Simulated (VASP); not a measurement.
# ZrS (P1) in VASP: a series of runs

The runs below take ZrS through single point, with PBEsol.

All numbers are computed with VASP 6.6.1; they aren't measurements. Logs are shortened: lines on timing, memory, paths and dates and some standing lists are left out, and cuts for length are marked.

## 1. The cell of the first run

The typed cell holds 2 atoms: a = 3.655 Å, b = 3.640 Å, c = 3.694 Å, α = 60.42°, β = 60.14°, γ = 59.95°.

## 2. Single point, PBEsol

INCAR reads:

```
PREC = Accurate
ENCUT = 520
EDIFF = 1E-6
ISMEAR = 0
SIGMA = 0.1
LREAL = False
LASPH = True
NELM = 80
ALGO = Normal
ISIF = 2
LWAVE = False
LCHARG = True
GGA = PS
LELF = True
LVHAR = True
NBANDS = 16
```

KPOINTS reads:

```
Automatic mesh
0
Gamma
  1 1 1
```

POSCAR reads:

```
ZrS
1.0
    0.0023080796      2.5902278765      2.5784757875
    2.5712696779      0.0047062676      2.5760775994
    2.6034255351      2.6199855458     -0.0274495897
Zr S
1 1
Direct
   -0.0346920541      0.0104428030     -0.0023085666
    0.5223744442      0.4693739948      0.4883330470
```

Potentials or basis: VASP PAW PBE potentials, release 64 (Zr_sv, S).

Started as:

```sh
cat potpaw_PBE.64/Zr_sv/POTCAR potpaw_PBE.64/S/POTCAR > POTCAR
mpirun -np 1 vasp_gam > vasp.out
```

OUTCAR:

```text
PREC = Accurate
   ENCUT = 520
   EDIFF = 1E-6
   ISMEAR = 0
   LREAL = False
   LASPH = True
   NELM = 80
   ISIF = 2
   GGA = PS

 ion  position               nearest neighbor table
   1  0.965  0.010  0.998-   2 2.46   2 2.48   2 2.56   2 2.64   2 2.72   2 2.73
   2  0.522  0.469  0.488-   1 2.46   1 2.48   1 2.56   1 2.64   1 2.72   1 2.73

  Warning from LATTYP: Got some problem with cell dimensions!
  Tried to take original basis but could not verify dimensions!
  LATTYP: Found a triclinic cell.
 ALAT       =     3.6548355867
 B/A-ratio  =     0.9958666290
 C/A-ratio  =     1.0074480859
 COS(alpha) =     0.0018468941
 COS(beta)  =     0.4931320666
 COS(gamma) =     0.5006896055

  Lattice vectors:

 A1 = (  -0.0023080796,  -2.5902278765,  -2.5784757875)
 A2 = (  -2.5712696779,  -0.0047062676,  -2.5760775994)
 A3 = (   2.6011174555,   0.0297576693,  -2.6059253772)

Analysis of symmetry for initial positions (statically):
=====================================================================
 Subroutine PRICEL returns:
 Original cell was already a primitive cell.

 Routine SETGRP: Setting up the symmetry group for a
 triclinic supercell.

 Subroutine GETGRP returns: Found  1 space group operations
 (whereof  1 operations were pure point group operations)
 out of a pool of  2 trial point group operations.

The static configuration has the point symmetry C_1 .

Analysis of symmetry for dynamics (positions and initial velocities):
=====================================================================
 Subroutine PRICEL returns:
 Original cell was already a primitive cell.

 Routine SETGRP: Setting up the symmetry group for a
 triclinic supercell.

 Subroutine GETGRP returns: Found  1 space group operations
 (whereof  1 operations were pure point group operations)
 out of a pool of  2 trial point group operations.

The dynamic configuration has the point symmetry C_1 .

 Subroutine INISYM returns: Found  1 space group operations
 (whereof  1 operations are pure point group operations),
 and found     1 'primitive' translations

----------------------------------------------------------------------------------------

                                     Primitive cell

  volume of cell :      34.8777

  direct lattice vectors                    reciprocal lattice vectors
     0.002308080  2.590227877  2.578475787    -0.193516478  0.194313297  0.192800311
     2.571269678  0.004706268  2.576077599     0.195731494 -0.192470475  0.193172505
     2.603425535  2.619985546 -0.027449590     0.190966936  0.189920933 -0.190957489

  length of vectors
     3.654835587  3.639728795  3.693629957     0.335228645  0.335665485  0.330156166

  position of ions in fractional coordinates (direct lattice)
     0.965307946  0.010442803  0.997691433
     0.522374444  0.469373995  0.488333047

  ion indices of the primitive-cell ions
   primitive index   ion index
                 1           1
                 2           2

----------------------------------------------------------------------------------------

 KPOINTS: Automatic mesh

Automatic generation of k-mesh.
 Grid dimensions read from file:
 generate k-points for:    1    1    1

 Generating k-lattice:

  Cartesian coordinates                     Fractional coordinates (reciprocal lattice)
    -0.193516478  0.194313297  0.192800311     1.000000000 -0.000000000 -0.000000000
     0.195731494 -0.192470475  0.193172505    -0.000000000  1.000000000 -0.000000000
     0.190966936  0.189920933 -0.190957489     0.000000000  0.000000000  1.000000000

  Length of vectors
     0.335228645  0.335665485  0.330156166

  Shift w.r.t. Gamma in fractional coordinates (k-lattice)
     0.000000000  0.000000000  0.000000000

 Subroutine IBZKPT returns following result:
 ===========================================

 Found      1 irreducible k-points:

 Following reciprocal coordinates:
            Coordinates               Weight
  0.000000  0.000000  0.000000      1.000000
   k-points           NKPTS =      1   k-points in BZ     NKDIM =      1   number of bands    NBANDS=     16
   number of dos      NEDOS =    301   number of ions     NIONS =      2
   total plane-waves  NPLWV =  21952
   dimension x,y,z NGX =    28 NGY =   28 NGZ =   28
   dimension x,y,z NGXF=    56 NGYF=   56 NGZF=   56
   ions per type =               1   1
   NGX,Y,Z   is equivalent  to a cutoff of  12.74, 12.79, 12.60 a.u.
   NGXF,Y,Z  is equivalent  to a cutoff of  25.47, 25.58, 25.20 a.u.
 SYSTEM =  unknown system
   PREC   = accura    normal or accurate (medium, high low for compatibility)
   ISTART =      0    job   : 0-new  1-cont  2-samecut
   ICHARG =      2    charge: 1-file 2-atom 10-const
   ISPIN  =      1    spin polarized calculation?
   LNONCOLLINEAR =      F non collinear calculations
   LSORBIT =      F    spin-orbit coupling
   LASPH  =      T    aspherical Exc in radial PAW
   ENCUT  =  520.0 eV  38.22 Ry    6.18 a.u.   6.80  6.77  6.87*2*pi/ulx,y,z
   NELM   =     80;   NELMIN=  2; NELMDL= -5     # of ELM steps
   EDIFF  = 0.1E-05   stopping-criterion for ELM
   LREAL  =      F    real-space projection
   EDIFFG = 0.1E-04   stopping-criterion for IOM
   NSW    =      0    number of steps for IOM
   IBRION =     -1    ionic relax: 0-MD 1-quasi-New 2-CG
   NFREE  =      0    steps in history (QN), initial steepest desc. (CG)
   ISIF   =      2    stress and relaxation
   ISYM   =      2    0-nonsym 1-usesym 2-fastsym
   POTIM  = 0.5000    time-step for ionic-motion
   TEBEG  =    0.0;   TEEND  =   0.0 temperature during run
   PSTRESS=    0.0 pullay stress
   NELECT =      18.0000    total number of electrons
   NUPDOWN=      -1.0000    fix difference up-down
   EMIN   =  10.00;   EMAX   =-10.00  energy-range for DOS
   EFERMI =   0.00;   METHOD = LEGACY
   ISMEAR =     0;   SIGMA  =   0.10  broadening in eV -4-tet -1-fermi 0-gaus
   EFERMI_NEDOS =   21; number of points for ismear=-14 and -15
   IALGO  =     38    algorithm
   IMIX   =      4    mixing-type and parameters
     AMIX     =   0.40;   BMIX     =  1.00
     AMIX_MAG =   1.60;   BMIX_MAG =  1.00
  volume/ion in A,a.u.               =      17.44       117.68
  Fermi-wavevector in a.u.,A,eV,Ry     =   1.313156  2.481505 23.461590  1.724378
  Thomas-Fermi vector in A             =   2.443498
   LORBIT       =      0    0 simple, 1 ext, 2 COOP (PROOUT), +10 PAW based schemes
   GGA     = PS    functional components
   LHFCALC =     F    Hartree Fock is set to
   AEXX    =    0.0000 exact exchange contribution
   IVDW    =     0    specifies the selected vdW correction
   LEPSILON=     F    determine dielectric tensor
   LRPA    =     F    only Hartree local field effects (RPA)
 non-spin polarized calculation
 Gauss-broadening in eV      SIGMA  =   0.10
  energy-cutoff  :      520.00
  volume of cell :       34.88
 maximum number of plane-waves:       471
 NGX is ok and might be reduce to    28
   NGX = 13   NGY = 13   NGZ = 13

 number of electron      17.9999999 magnetization

 Free energy of the ion-electron system (eV)
  ---------------------------------------------------
  ext. energy  EPLUGINS =         0.00000000
  ---------------------------------------------------
  free energy    TOTEN  =        -4.32363887 eV

  energy without entropy =       -4.24418812  energy(sigma->0) =       -4.28391350

 E-fermi :   9.7578     XC(G=0): -11.2377

 val. band max:        9.6985241180   @ k =   0.0000   0.0000   0.0000
 cond. band min:       9.8171297070   @ k =   0.0000   0.0000   0.0000
 fundamental gap:      0.1186055890
 Fermi energy:         9.7578112071

 k-point     1 :       0.0000    0.0000    0.0000
  band No.  band energies     occupation
      1     -38.7430      2.00000
      2     -16.9974      2.00000
      3     -16.7449      2.00000
      4     -16.4929      2.00000
      5      -3.7500      2.00000
      6       8.4899      2.00000
      7       8.5836      2.00000
      8       8.6792      2.00000
      9       9.6985      1.59822
     10       9.8171      0.40153
     11      10.0168      0.00025
     12      10.7132      0.00000
     13      10.7921      0.00000
     14      13.9324      0.00000
     15      18.5529      0.00000
     16      24.1972      0.00000

------------------------ aborting loop because EDIFF is reached ----------------------------------------

  FORCE on cell =-STRESS in cart. coord.  units (eV):
  Direction    XX          YY          ZZ          XY          YZ          ZX
  --------------------------------------------------------------------------------------
  -------------------------------------------------------------------------------------
  Total       13.5698589     13.6780132      8.3098336      4.2933319     -2.2527470     -2.0793311
  in kB      623.3582552    628.3265373    381.7286091    197.2226760   -103.4843827    -95.5181794
  external PRESSURE =     544.4711339 kB  Pullay stress =       0.0000000 kB

 VOLUME and BASIS-vectors are now :
 -----------------------------------------------------------------------------
  energy-cutoff  :      520.00
  volume of cell :       34.88
      direct lattice vectors                 reciprocal lattice vectors
     0.002308080  2.590227877  2.578475787    -0.193516478  0.194313297  0.192800311
     2.571269678  0.004706268  2.576077599     0.195731494 -0.192470475  0.193172505
     2.603425535  2.619985546 -0.027449590     0.190966936  0.189920933 -0.190957489

 POSITION                                       TOTAL-FORCE (eV/Angst)
 -----------------------------------------------------------------------------------
      2.62649      5.11435      2.48854        10.682045    -10.954203     -3.145207
      2.47943      2.63470      2.54267       -10.682045     10.954203      3.145207
 -----------------------------------------------------------------------------------
    total drift:                               -0.001447      0.001180      0.000177

  FREE ENERGIE OF THE ION-ELECTRON SYSTEM (eV)
  ---------------------------------------------------
  free  energy   TOTEN  =        -4.3236388703 eV

  energy  without entropy=       -4.2441881221  energy(sigma->0) =       -4.28391350
```

Wall time 5 s (1 thread of Intel Xeon 6975P-C, shared host); peak memory 0.14 GiB.

What came out:

```yaml
Free_energy: -4.3236 eV
Pressure: 54.4 GPa
Largest_force: 15.620 eV/Å
Band_gap_on_the_k_mesh: 0.12 eV
```

Forces on the atoms (eV/Å):
```
Zr   10.682 -10.954  -3.145
S   -10.682  10.954   3.145
```

Caveat: the k points lie up to 2.11 Å⁻¹ apart; the PAW data sets were made with another functional, which shifts forces and pressure a little. A k mesh can miss the band edges.

## 3. Single point, PBEsol

INCAR reads:

```
SYSTEM = ZrS
ALGO     = Normal         ! electronic algorithm
EDIFF    = 1E-6           ! SCF threshold, eV
ENCUT    = 520            ! plane-wave cutoff, eV
GGA      = PS             ! functional
ISIF     = 2              ! what is computed and relaxed
ISMEAR   = 0              ! smearing method
LASPH    = .TRUE.         ! aspherical terms in the spheres
LCHARG   = .FALSE.        ! write CHGCAR
LREAL    = .FALSE.        ! projectors in reciprocal space
LWAVE    = .FALSE.        ! write WAVECAR
NBANDS   = 16             ! bands
NELM     = 100            ! most SCF steps
PREC     = Accurate       ! precision mode
SIGMA    = 0.1            ! smearing width, eV
```

KPOINTS reads:

```
k-points
0
G
  2 2 2
  0 0 0
```

POSCAR is that of step 2.

Potentials or basis: VASP PAW PBE potentials, release 64 (Zr_sv, S).

Started as:

```sh
cat potpaw_PBE.64/Zr_sv/POTCAR potpaw_PBE.64/S/POTCAR > POTCAR
mpirun -np 1 vasp_std > vasp.out
```

Wall time 6.9 s (1 thread of Intel Xeon 6975P-C, shared host); peak memory 0.15 GiB.

Results (log left out):

```yaml
Free_energy: -16.5832 eV
Pressure: 1.3 GPa
Largest_force: 4.311 eV/Å
Band_gap_on_the_k_mesh: zero (band 9 reaches 12.40 eV, above the bottom of band 10 at 9.86 eV)
```

Forces in eV/Å, atoms in the order of the input:
```
Zr  -3.097  2.843  0.955
S    3.097 -2.843 -0.955
```

Stress tensor (GPa, compression positive):
```
 2.93 -0.30  1.51
-0.30  1.18  0.69
 1.51  0.69 -0.12
```

Levels at points of the mesh, in eV from the Fermi level:
| k point | band 6 | band 7 | band 8 | band 9 | band 10 | band 11 |
| --- | --- | --- | --- | --- | --- | --- |
| (0.00, 0.00, 0.00) | -3.82 | -3.78 | -3.71 | -1.73 | -1.37 | -1.09 |
| (0.50, 0.00, 0.00) | -8.22 | -6.24 | -6.10 | 1.17 | 1.34 | 1.61 |
| (0.00, 0.50, 0.00) | -8.23 | -6.20 | -6.03 | 1.09 | 1.30 | 1.67 |
| (0.50, 0.50, 0.00) | -6.32 | -5.01 | -4.57 | -3.07 | 0.51 | 2.21 |
| (0.00, 0.00, 0.50) | -8.24 | -5.98 | -5.88 | 1.06 | 1.14 | 1.59 |
| (0.50, 0.00, 0.50) | -6.33 | -4.87 | -4.41 | -3.32 | 0.46 | 2.16 |
| (0.00, 0.50, 0.50) | -6.28 | -4.82 | -4.49 | -3.35 | 0.48 | 2.14 |
| (0.50, 0.50, 0.50) | -8.23 | -6.14 | -5.93 | 1.03 | 1.18 | 1.74 |

Caveat: the k points lie up to 1.05 Å⁻¹ apart; the PAW data sets were made with another functional, which shifts forces and pressure a little.
